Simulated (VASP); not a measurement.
# AlP in VASP: a series of runs

Runs on AlP. Level: PBE+D3(BJ). Tasks: single point.

Program: VASP 6.6.1. These are calculated values, not measurements. Logs are shortened: lines on timing, memory, paths and dates and some standing lists are left out, and cuts for length are marked.

### Step 1. The cell of the first run

The cell holds a slab with vacuum, 4 atoms: a = 3.926 Å, b = 3.926 Å, c = 17.518 Å, α = 90.00°, β = 90.00°, γ = 120.00°.

### Step 2. Single point, PBE+D3(BJ) (layers slid over each other)

INCAR

```
SYSTEM = AlP
  PREC = Accurate
  ENCUT = 400
  EDIFF = 1E-6
  ISMEAR = 0
  SIGMA = 0.05
  LREAL = .FALSE.
  LASPH = .TRUE.
  NELM = 120
  ALGO = Normal
  ISIF = 2
  LWAVE = .FALSE.
  LCHARG = .TRUE.
  LDIPOL = .TRUE.
  IDIPOL = 3
  DIPOL = 0.5 0.5 0.374
  GGA = PE
  IVDW = 12
  LELF = .TRUE.
  LVHAR = .TRUE.
  LVACPOTAV = .TRUE.
  NBANDS = 16
  GGA_COMPAT = .FALSE.
  NELMDL = -8
```

KPOINTS

```
Automatic mesh
0
G
  9 9 1
  0 0 0
```

POSCAR

```
AlP
1.0
    3.9263056458      0.0000000000      0.0000000000
   -1.9631528229      3.4002804323      0.0000000000
    0.0000000000      0.0000000000     17.5175017991
Al P
2 2
Direct
    0.3333333333      0.6666666667      0.2573854966
    1.0000000000      1.0000000000      0.4919366870
    0.6666666667      0.3333333333      0.2568859448
    0.6666666667      1.3333333333      0.4914371352
```

Potentials or basis: VASP PAW PBE potentials, release 64 (Al, P).

Launch:

```console
> cat potpaw_PBE.64/Al/POTCAR potpaw_PBE.64/P/POTCAR > POTCAR
> mpirun -np 1 vasp_std > vasp.out
```

OUTCAR:

```text
SYSTEM = AlP
   PREC = Accurate
   ENCUT = 400
   EDIFF = 1E-6
   ISMEAR = 0
   LREAL = .FALSE.
   LASPH = .TRUE.
   NELM = 120
   ISIF = 2
   GGA = PE
   IVDW = 12
   NELMDL = -8
 IVDW          = 12

 ion  position               nearest neighbor table
   1  0.333  0.667  0.257-   3 2.27   3 2.27   3 2.27
   2  0.000  0.000  0.492-   4 2.27   4 2.27   4 2.27
   3  0.667  0.333  0.257-   1 2.27   1 2.27   1 2.27
   4  0.667  0.333  0.491-   2 2.27   2 2.27   2 2.27

  LATTYP: Found a hexagonal cell.
 ALAT       =     3.9263056458
 C/A-ratio  =     4.4615736469

  Lattice vectors:

 A1 = (   3.9263056458,   0.0000000000,   0.0000000000)
 A2 = (  -1.9631528229,   3.4002804323,   0.0000000000)
 A3 = (   0.0000000000,   0.0000000000,  17.5175017991)

Analysis of symmetry for initial positions (statically):
=====================================================================
 Subroutine PRICEL returns:
 Original cell was already a primitive cell.

 Routine SETGRP: Setting up the symmetry group for a
 hexagonal supercell.

 Subroutine GETGRP returns: Found  6 space group operations
 (whereof  6 operations were pure point group operations)
 out of a pool of 24 trial point group operations.

The static configuration has the point symmetry C_3v.

Analysis of symmetry for dynamics (positions and initial velocities):
=====================================================================
 Subroutine PRICEL returns:
 Original cell was already a primitive cell.

 Routine SETGRP: Setting up the symmetry group for a
 hexagonal supercell.

 Subroutine GETGRP returns: Found  6 space group operations
 (whereof  6 operations were pure point group operations)
 out of a pool of 24 trial point group operations.

The dynamic configuration has the point symmetry C_3v.

 Subroutine INISYM returns: Found  6 space group operations
 (whereof  6 operations are pure point group operations),
 and found     1 'primitive' translations

----------------------------------------------------------------------------------------

                                     Primitive cell

  volume of cell :     233.8681

  direct lattice vectors                    reciprocal lattice vectors
     3.926305646  0.000000000  0.000000000     0.254692347  0.147046695  0.000000000
    -1.963152823  3.400280432  0.000000000     0.000000000  0.294093390  0.000000000
     0.000000000  0.000000000 17.517501799     0.000000000  0.000000000  0.057085766

  length of vectors
     3.926305646  3.926305646 17.517501799     0.294093390  0.294093390  0.057085766

  position of ions in fractional coordinates (direct lattice)
     0.333333333  0.666666667  0.257385497
     0.000000000  0.000000000  0.491936687
     0.666666667  0.333333333  0.256885945
     0.666666667  0.333333333  0.491437135

  ion indices of the primitive-cell ions
   primitive index   ion index
                 1           1
                 2           2
                 3           3
                 4           4

----------------------------------------------------------------------------------------

 KPOINTS: Automatic mesh

Automatic generation of k-mesh.
 Grid dimensions read from file:
 generate k-points for:    9    9    1

 Generating k-lattice:

  Cartesian coordinates                     Fractional coordinates (reciprocal lattice)
     0.028299150  0.016338522  0.000000000     0.111111111  0.000000000  0.000000000
     0.000000000  0.032677043  0.000000000     0.000000000  0.111111111  0.000000000
     0.000000000  0.000000000  0.057085766     0.000000000  0.000000000  1.000000000

  Length of vectors
     0.032677043  0.032677043  0.057085766

  Shift w.r.t. Gamma in fractional coordinates (k-lattice)
     0.000000000  0.000000000  0.000000000

 Subroutine IBZKPT returns following result:
 ===========================================

 Found     12 irreducible k-points:

 Following reciprocal coordinates:
            Coordinates               Weight
  0.000000  0.000000  0.000000      1.000000
  0.111111 -0.000000  0.000000      6.000000
  0.222222 -0.000000  0.000000      6.000000
  0.333333 -0.000000  0.000000      6.000000
  0.444444 -0.000000  0.000000      6.000000
  0.111111  0.111111  0.000000      6.000000
  0.222222  0.111111  0.000000     12.000000
  0.333333  0.111111  0.000000     12.000000
  0.444444  0.111111  0.000000      6.000000
  0.222222  0.222222  0.000000      6.000000
  0.333333  0.222222  0.000000     12.000000
  0.333333  0.333333  0.000000      2.000000
   k-points           NKPTS =     12   k-points in BZ     NKDIM =     12   number of bands    NBANDS=     16
   number of dos      NEDOS =    301   number of ions     NIONS =      4
   total plane-waves  NPLWV =  94080
   dimension x,y,z NGX =    28 NGY =   28 NGZ =  120
   dimension x,y,z NGXF=    56 NGYF=   56 NGZF=  240
   ions per type =               2   2
   NGX,Y,Z   is equivalent  to a cutoff of  11.86, 11.86, 11.39 a.u.
   NGXF,Y,Z  is equivalent  to a cutoff of  23.71, 23.71, 22.78 a.u.
 SYSTEM =  AlP
   PREC   = accura    normal or accurate (medium, high low for compatibility)
   ISTART =      0    job   : 0-new  1-cont  2-samecut
   ICHARG =      2    charge: 1-file 2-atom 10-const
   ISPIN  =      1    spin polarized calculation?
   LNONCOLLINEAR =      F non collinear calculations
   LSORBIT =      F    spin-orbit coupling
   LASPH  =      T    aspherical Exc in radial PAW
   ENCUT  =  400.0 eV  29.40 Ry    5.42 a.u.   6.40  6.40 28.57*2*pi/ulx,y,z
   NELM   =    120;   NELMIN=  2; NELMDL= -8     # of ELM steps
   EDIFF  = 0.1E-05   stopping-criterion for ELM
   LREAL  =      F    real-space projection
   EDIFFG = 0.1E-04   stopping-criterion for IOM
   NSW    =      0    number of steps for IOM
   IBRION =     -1    ionic relax: 0-MD 1-quasi-New 2-CG
   NFREE  =      0    steps in history (QN), initial steepest desc. (CG)
   ISIF   =      2    stress and relaxation
   ISYM   =      2    0-nonsym 1-usesym 2-fastsym
   POTIM  = 0.5000    time-step for ionic-motion
   TEBEG  =    0.0;   TEEND  =   0.0 temperature during run
   PSTRESS=    0.0 pullay stress
   NELECT =      16.0000    total number of electrons
   NUPDOWN=      -1.0000    fix difference up-down
   EMIN   =  10.00;   EMAX   =-10.00  energy-range for DOS
   EFERMI =   0.00;   METHOD = LEGACY
   ISMEAR =     0;   SIGMA  =   0.05  broadening in eV -4-tet -1-fermi 0-gaus
   EFERMI_NEDOS =   21; number of points for ismear=-14 and -15
   IALGO  =     38    algorithm
   IMIX   =      4    mixing-type and parameters
     AMIX     =   0.40;   BMIX     =  1.00
     AMIX_MAG =   1.60;   BMIX_MAG =  1.00
  volume/ion in A,a.u.               =      58.47       394.55
  Fermi-wavevector in a.u.,A,eV,Ry     =   0.669563  1.265290  6.099682  0.448314
  Thomas-Fermi vector in A             =   1.744815
   LORBIT       =      0    0 simple, 1 ext, 2 COOP (PROOUT), +10 PAW based schemes
   GGA     = PE    functional components
   LHFCALC =     F    Hartree Fock is set to
   AEXX    =    0.0000 exact exchange contribution
   IVDW    =    12    specifies the selected vdW correction
   LEPSILON=     F    determine dielectric tensor
   LRPA    =     F    only Hartree local field effects (RPA)
 non-spin polarized calculation
 Gauss-broadening in eV      SIGMA  =   0.05
  energy-cutoff  :      400.00
  volume of cell :      233.87
 maximum number of plane-waves:      4281
 NGX is ok and might be reduce to    28
   NGX = 13   NGY = 13   NGZ = 57

 number of electron      15.9999998 magnetization

 dipolmoment           0.000000      0.000000     -0.003230 electrons x Angstroem

 Free energy of the ion-electron system (eV)
  ---------------------------------------------------
  ext. energy  EPLUGINS =         0.00000000
  ---------------------------------------------------
  free energy    TOTEN  =       -18.59828805 eV

  energy without entropy =      -18.59828805  energy(sigma->0) =      -18.59828805

 E-fermi :  -1.2798     XC(G=0):  -4.1878

 val. band max:       -1.5013003449   @ k =   0.3333   0.3333   0.0000
 cond. band min:       0.2293238036   @ k =   0.4444   0.1111   0.0000
 fundamental gap:      1.7306241485
 Fermi energy:        -1.2797914964

 k-point     1 :       0.0000    0.0000    0.0000
  band No.  band energies     occupation
      1     -12.5694      2.00000
      2     -12.4349      2.00000
      3      -4.3120      2.00000
      4      -3.2672      2.00000
      5      -2.8539      2.00000
      6      -2.8539      2.00000
[... 8 lines left out ...]
     15       2.7576      0.00000
     16       3.1029      0.00000

 k-point     2 :       0.1111   -0.0000    0.0000
  band No.  band energies     occupation
      1     -12.4577      2.00000
      2     -12.3248      2.00000
      3      -4.1905      2.00000
      4      -3.6342      2.00000
      5      -3.5468      2.00000
      6      -3.1421      2.00000
[... 8 lines left out ...]
     15       3.1856      0.00000
     16       3.2770      0.00000

 k-point     3 :       0.2222   -0.0000    0.0000
  band No.  band energies     occupation
      1     -12.1406      2.00000
      2     -12.0126      2.00000
      3      -5.0358      2.00000
      4      -4.9030      2.00000
      5      -3.8086      2.00000
      6      -3.3545      2.00000
[... 8 lines left out ...]
     15       4.0328      0.00000
     16       4.1855      0.00000
[... 134 lines left out ...]
 k-point    11 :       0.3333    0.2222    0.0000
  band No.  band energies     occupation
      1     -11.1356      2.00000
      2     -11.0310      2.00000
      3      -6.9871      2.00000
      4      -6.8710      2.00000
      5      -5.0535      2.00000
      6      -4.9588      2.00000
[... 8 lines left out ...]
     15       4.5757      0.00000
     16       5.1447      0.00000

 k-point    12 :       0.3333    0.3333    0.0000
  band No.  band energies     occupation
      1     -11.0154      2.00000
      2     -10.9142      2.00000
      3      -6.9691      2.00000
      4      -6.9472      2.00000
      5      -5.4070      2.00000
      6      -5.3848      2.00000
[... 8 lines left out ...]
     15       4.7008      0.00000
     16       4.7043      0.00000

------------------------ aborting loop because EDIFF is reached ----------------------------------------

 Edisp (eV)   -0.67452

 E8    (eV) :    -0.2867

  FORCE on cell =-STRESS in cart. coord.  units (eV):
  Direction    XX          YY          ZZ          XY          YZ          ZX
  --------------------------------------------------------------------------------------
  -------------------------------------------------------------------------------------
  Total      -0.30304    -0.30304     0.24143     0.00000    -0.00000     0.00000
  in kB      -2.07609    -2.07609     1.65397     0.00000    -0.00000     0.00000
  external pressure =       -0.83 kB  Pullay stress =        0.00 kB

 VOLUME and BASIS-vectors are now :
 -----------------------------------------------------------------------------
  energy-cutoff  :      400.00
  volume of cell :      233.87
      direct lattice vectors                 reciprocal lattice vectors
     3.926305646  0.000000000  0.000000000     0.254692347  0.147046695  0.000000000
    -1.963152823  3.400280432  0.000000000     0.000000000  0.294093390  0.000000000
     0.000000000  0.000000000 17.517501799     0.000000000  0.000000000  0.057085766

 POSITION                                       TOTAL-FORCE (eV/Angst)
 -----------------------------------------------------------------------------------
     -0.00000      2.26685      4.50875         0.000000      0.000000     -0.008946
      0.00000      0.00000      8.61750        -0.000000     -0.000000      0.008515
      1.96315      1.13343      4.50000         0.000000     -0.000000     -0.054758
      1.96315      1.13343      8.60875         0.000000     -0.000000      0.055188
 -----------------------------------------------------------------------------------
    total drift:                                0.000000     -0.000000     -0.000181

  FREE ENERGIE OF THE ION-ELECTRON SYSTEM (eV)
  ---------------------------------------------------
  free  energy   TOTEN  =       -19.2728033984 eV

  energy  without entropy=      -19.2728033984  energy(sigma->0) =      -19.27280340

 vacuum level on the upper side and lower side of the slab         3.504         3.548
```

Wall time 53 s (1 thread of Intel Xeon (Emerald Rapids), shared host); peak memory 0.29 GiB.

Results:

```yaml
Free_energy: -19.2728 eV
Largest_force: 0.055 eV/Å
Band_gap_on_the_k_mesh: 1.73 eV (least direct gap 1.97 eV)
Dispersion_energy_per_atom: -0.169 eV
```

Forces in eV/Å, atoms in the order of the input:
```
Al   0.000  0.000 -0.009
Al   0.000  0.000  0.009
P    0.000  0.000 -0.055
P    0.000  0.000  0.055
```

Levels at points of the mesh, in eV from the valence-band top:
```
           k point  band 6  band 7  band 8  band 9  band 10  band 11
(0.00, 0.00, 0.00)   -1.35   -1.29   -1.29    1.78     2.34     4.09
```

Caveat: the cell differs from its parent crystal (layers slid over each other).

### Step 3. Single point, PBE+D3(BJ)

INCAR: that of step 2 with these lines changed.

```diff
@@ -12,3 +12,3 @@
   LWAVE = .FALSE.
-  LCHARG = .TRUE.
+  LCHARG = .FALSE.
   LDIPOL = .TRUE.
@@ -18,5 +18,2 @@
   IVDW = 12
-  LELF = .TRUE.
-  LVHAR = .TRUE.
-  LVACPOTAV = .TRUE.
   NBANDS = 16
```

KPOINTS

```
regular mesh
0
G
  9 9 1
  0 0 0
```

POSCAR

```
AlP
1.0
    3.9263056458      0.0000000000      0.0000000000
   -1.9631528229      3.4002804323      0.0000000000
    0.0000000000      0.0000000000     17.5175017991
Al P
2 2
Direct
    0.3333333333      0.6666666667      0.2573854966
    0.3333333333      0.6666666667      0.4919366870
    0.6666666667      0.3333333333      0.2568859448
    0.0000000000      1.0000000000      0.4914371352
```

Potentials or basis: VASP PAW PBE potentials, release 64 (Al, P).

Launch:

```console
> cat potpaw_PBE.64/Al/POTCAR potpaw_PBE.64/P/POTCAR > POTCAR
> mpirun -np 1 vasp_std > vasp.out
```

It took 35 s on 1 thread of Intel Xeon 8481C, shared host; peak memory 0.29 GiB.

Results (log left out):

| Item | Value |
| --- | --- |
| Free energy | -19.3404 eV |
| Largest force | 0.064 eV/Å |
| Band gap on the k mesh | 1.98 eV |
| Dispersion energy per atom | -0.168 eV |

Forces on the atoms (eV/Å):
```
Al   0.000  0.000  0.064
Al   0.000  0.000 -0.064
P    0.000  0.000  0.036
P    0.000  0.000 -0.036
```

Levels at points of the mesh, in eV from the valence-band top:
```tsv
k point	band 4	band 5	band 6	band 7	band 8	band 9	band 10	band 11	band 12	band 13
(0.00, 0.00, 0.00)	-1.40	-0.93	-0.93	-0.91	-0.91	2.16	2.74	4.52	4.57	4.57
```
